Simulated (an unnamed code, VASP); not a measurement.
**One calculation of IrO, two programs**

INCAR

```
PREC     = Accurate       # precision mode
ENCUT    = 520            # plane-wave cutoff, eV
EDIFF    = 1E-6           # SCF threshold, eV
ISMEAR   = 0              # smearing method
SIGMA    = 0.1            # smearing width, eV
LREAL    = F              # projectors in reciprocal space
LASPH    = T              # aspherical terms in the spheres
NELM     = 150            # most SCF steps
ALGO     = Normal         # electronic algorithm
ISIF     = 2              # what is computed and relaxed
LWAVE    = F              # write WAVECAR
LCHARG   = F              # write CHGCAR
ISPIN    = 2              # spin polarisation
MAGMOM   = 1 -1 0 0       # initial moments
LORBIT   = 11             # projections on sites
LMAXMIX  = 4              # l up to which the mixer works
GGA      = PE             # functional
NBANDS   = 27             # bands
LUSENCCL = F
```

File KPOINTS:

```
regular mesh
0
Gamma
  16 16 8
```

POSCAR

```
IrO
1.0
    0.0000000000      2.3847436051      2.3847436051
    2.3847436051      0.0000000000      2.3847436051
    4.7694872102      4.7694872102      0.0000000000
Ir O
2 2
Direct
    0.0000000000      0.0000000000      0.0000000000
    0.0000000000      0.0000000000      0.5000000000
    0.2500000000      0.2500000000      0.1250000000
    0.2500000000      0.2500000000      0.6250000000
```

Input for the unnamed code:

```yaml
crystal:
  lattice:
    - [0.0, 2.3847436044, 2.3847436044]
    - [2.3847436044, 0.0, 2.3847436044]
    - [4.7694872088, 4.7694872088, 0.0]
  atoms:
    - { symbol: Ir, position: [0.0, 0.0, 0.0], spin: 1.0 }
    - { symbol: O, position: [0.25, 0.25, 0.125] }
    - { symbol: Ir, position: [0.0, 0.0, 0.5], spin: -1.0 }
    - { symbol: O, position: [0.25, 0.25, 0.625] }
basis:
  ecutwfc: 420
kpoints:
  mp_grid: { grid: [16, 16, 8] }
hamiltonian:
  xc: pbe
scf:
  occupations: { method: gaussian, width: 0.1 }
output:
  forces: true
  stress: true
  eigenvalues: true
  populations: true
magnetization:
  spin_polarized: true
```

Alike in both runs: task single point; functional PBE; k mesh 16 × 16 × 8; occupations gaussian, width 0.1 eV; collinear spin.

```csv
,VASP,unnamed code
version,VASP 6.6.1,unnamed code
potentials or method,"VASP PAW PBE potentials, release 64 (Ir, O), cutoff 520 eV","scalar-relativistic, plane waves, PAW"
valence electrons in the cell,30,46
```

VASP gave:

- gap on the k mesh at the Fermi level (eV): none
- pressure (GPa): 1.1
- net moment per atom (μB): 0.00

Problem. Estimate the unnamed code's values.

Solution. gap on the k mesh at the Fermi level (eV): none; pressure (GPa): 0.0; net moment per atom (μB): 0.00.

A gap of «none» marks a metal or a gap that the smearing closes. The functional is the same, so the differences come from potentials, cutoffs and numerics. VASP's potentials hold 30 valence electrons a cell and the unnamed code's 46, so a difference there can come from the potentials and not from the codes. The unnamed code's warnings: seeded moment not kept.

Neither program's run includes spin-orbit coupling.

Time and hardware:

|  | unnamed code | VASP |
| --- | --- | --- |
| wall time | 100 s | not given |
| run on | 1 thread | 1 MPI rank |
| processor | Intel Xeon Platinum 8259CL (Skylake/Cascade Lake) | AMD EPYC 7R13 (Zen 3) |
| GPUs | none | 1 NVIDIA H100 GPU |
| launch command | `dft run input.yaml --threads 1 --pin off --max-ram 2560MiB --backend cpu --events-out ev --progress --plain --runs-dir out` | `mpirun -np 1 vasp_std > vasp.out` |

Each time is that of a single run on a shared host, so it is rough. A time includes anything else that the run computed. The unnamed code was a development build. These times show the scale of the cost.
